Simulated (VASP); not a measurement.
Input of a VASP 6.6.1 run:

File INCAR:

```
PREC = Accurate
ENCUT = 500
EDIFF = 1E-6
ISMEAR = -1
SIGMA = 0.02
LREAL = False
LASPH = True
NELM = 200
ALGO = Normal
ISIF = 2
LWAVE = False
LCHARG = True
MAGMOM = 0 0 0 0 0 0 0 0 0
LORBIT = 11
LSORBIT = True
GGA_COMPAT = False
LORBMOM = True
LMAXMIX = 4
GGA = PE
LVHAR = True
NBANDS = 37
```

The input KPOINTS:

```
Automatic mesh
0
Gamma
  12 12 4
```

The input POSCAR:

```
TiSe2
1.0
    3.5420252115      0.0000000000      0.0000000000
   -1.7710126058      3.0674838140      0.0000000000
    0.0000000000      0.0000000000      6.0915063938
Ti Se
1 2
Direct
    0.0000000000      0.0000000000      0.0000000000
    0.3333333333      0.6666666667      0.2498693004
    0.6666666667      0.3333333333      0.7501306996
```

Potentials or basis: VASP PAW PBE potentials, release 64 (Ti_sv, Se).

Launch:

```console
$ cat potpaw_PBE.64/Ti_sv/POTCAR potpaw_PBE.64/Se/POTCAR > POTCAR
$ mpirun -np 1 vasp_ncl > vasp.out
```

What does it give for the net moment?

0.00 μB per cell.

Estimate the largest force.

0.203 eV/Å.

Stress tensor (GPa, compression positive):
```
1.26 0.00 0.00
0.00 1.26 0.00
0.00 0.00 2.51
```

Caveat: this functional lacks dispersion, which binds layers or chains, so the pressure and a relaxed spacing across them are unreliable.

Time and hardware: a run of the PBE single point with spin-orbit coupling behind this (3 atoms in its input) took 5.8 min on one MPI rank of Intel Xeon Platinum 8259CL (Skylake/Cascade Lake). The host was shared with other jobs.
